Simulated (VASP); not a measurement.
Input of a VASP 6.6.1 run:

INCAR

```
SYSTEM = B27AsN26
PREC = Accurate
ENCUT = 520
EDIFF = 1E-7
ISMEAR = -1
SIGMA = 0.01
LREAL = Auto
LASPH = .TRUE.
NELM = 60
ALGO = Normal
ISIF = 2
LWAVE = .FALSE.
LCHARG = .TRUE.
GGA = PE
LELF = .TRUE.
LVHAR = .TRUE.
NBANDS = 141
```

The input KPOINTS:

```
Automatic mesh
0
G
  4 4 4
  0 0 0
```

The input POSCAR:

```
B27AsN26
1.0
    0.0000000000      5.4225000000      5.4225000000
    5.4225000000      0.0000000000      5.4225000000
    5.4225000000      5.4225000000      0.0000000000
B As N
27 1 26
Direct
   -0.0126975790     -0.0126975790     -0.0126975790
   -0.0126975790     -0.0126975790      0.3714260702
    0.0007128356      0.0007128356      0.6659538311
   -0.0126975790      0.3714260702     -0.0126975790
   -0.0006343763      0.3340192044      0.3340192044
   -0.0006343763      0.3340192044      0.6659293008
    0.0007128356      0.6659538311      0.0007128356
   -0.0006343763      0.6659293008      0.3340192044
    0.0007128356      0.6659538311      0.6659538311
    0.3714260702     -0.0126975790     -0.0126975790
    0.3340192044     -0.0006343763      0.3340192044
    0.3340192044     -0.0006343763      0.6659293008
    0.3340192044      0.3340192044     -0.0006343763
    0.3333333333      0.3333333333      0.3333333333
    0.3340192044      0.3340192044      0.6659293008
    0.3340192044      0.6659293008     -0.0006343763
    0.3340192044      0.6659293008      0.3340192044
    0.3329030316      0.6668101006      0.6668101006
    0.6659538311      0.0007128356      0.0007128356
    0.6659293008     -0.0006343763      0.3340192044
    0.6659538311      0.0007128356      0.6659538311
    0.6659293008      0.3340192044     -0.0006343763
    0.6659293008      0.3340192044      0.3340192044
    0.6668101006      0.3329030316      0.6668101006
    0.6659538311      0.6659538311      0.0007128356
    0.6668101006      0.6668101006      0.3329030316
    0.6668101006      0.6668101006      0.6668101006
    0.0833333333      0.0833333333      0.0833333333
    0.0828427860      0.0828427860      0.4239046714
    0.0828427860      0.0828427860      0.7437430899
    0.0828427860      0.4239046714      0.0828427860
    0.0831892956      0.4167146793      0.4167146793
    0.0828427860      0.4239046714      0.7437430899
    0.0828427860      0.7437430899      0.0828427860
    0.0828427860      0.7437430899      0.4239046714
    0.0836020085      0.7499104416      0.7499104416
    0.4239046714      0.0828427860      0.0828427860
    0.4167146793      0.0831892956      0.4167146793
    0.4239046714      0.0828427860      0.7437430899
    0.4167146793      0.4167146793      0.0831892956
    0.4167146793      0.4167146793      0.4167146793
    0.4167644157      0.4167644157      0.7499022510
    0.4239046714      0.7437430899      0.0828427860
    0.4167644157      0.7499022510      0.4167644157
    0.4167644157      0.7499022510      0.7499022510
    0.7437430899      0.0828427860      0.0828427860
    0.7437430899      0.0828427860      0.4239046714
    0.7499104416      0.0836020085      0.7499104416
    0.7437430899      0.4239046714      0.0828427860
    0.7499022510      0.4167644157      0.4167644157
    0.7499022510      0.4167644157      0.7499022510
    0.7499104416      0.7499104416      0.0836020085
    0.7499022510      0.7499022510      0.4167644157
    0.7499104416      0.7499104416      0.7499104416
```

Potentials or basis: VASP PAW PBE potentials, release 64 (B, As, N).

Command:

```sh
$ cat potpaw_PBE.64/B/POTCAR potpaw_PBE.64/As/POTCAR potpaw_PBE.64/N/POTCAR > POTCAR
$ mpirun -np 1 vasp_std > vasp.out
```

Question: Estimate the largest force.

Answer: 0.195 eV/Å.

Question: Estimate the band gap on the k mesh.

Answer: 3.16 eV.

Question: Estimate the pressure.

Answer: 20.1 GPa.

Forces in eV/Å, atoms in the order of the input:
```
B   -0.112 -0.112 -0.112
B    0.112  0.112 -0.112
B    0.000  0.000  0.001
B    0.112 -0.112  0.112
B    0.007  0.005  0.005
B   -0.005 -0.007  0.005
B    0.000  0.001  0.000
B   -0.005  0.005 -0.007
B   -0.001  0.000  0.000
B   -0.112  0.112  0.112
B    0.005  0.007  0.005
B   -0.007 -0.005  0.005
B    0.005  0.005  0.007
B    0.000  0.000  0.000
B   -0.005 -0.005  0.007
B   -0.007  0.005 -0.005
B   -0.005  0.007 -0.005
B   -0.009  0.009  0.009
B    0.001  0.000  0.000
B    0.005 -0.005 -0.007
B    0.000 -0.001  0.000
B    0.005 -0.007 -0.005
B    0.007 -0.005 -0.005
B    0.009 -0.009  0.009
B    0.000  0.000 -0.001
B    0.009  0.009 -0.009
B   -0.009 -0.009 -0.009
As   0.000  0.000  0.000
N   -0.001 -0.001  0.004
N    0.001  0.001  0.004
N   -0.001  0.004 -0.001
N    0.002 -0.002 -0.002
N   -0.004  0.001 -0.001
N    0.001  0.004  0.001
N   -0.004 -0.001  0.001
N   -0.001  0.001  0.001
N    0.004 -0.001 -0.001
N   -0.002  0.002 -0.002
N    0.001 -0.004 -0.001
N   -0.002 -0.002  0.002
N    0.002  0.002  0.002
N    0.000  0.000  0.000
N    0.001 -0.001 -0.004
N    0.000  0.000  0.000
N    0.000  0.000  0.000
N    0.004  0.001  0.001
N   -0.001 -0.004  0.001
N    0.001 -0.001  0.001
N   -0.001  0.001 -0.004
N    0.000  0.000  0.000
N    0.000  0.000  0.000
N    0.001  0.001 -0.001
N    0.000  0.000  0.000
N   -0.001 -0.001 -0.001
```

Timing: the PBE single point behind this (54 atoms in its input) needed 23 min on one MPI rank of Intel Xeon 8481C. The host was shared with other jobs, which can slow a run.
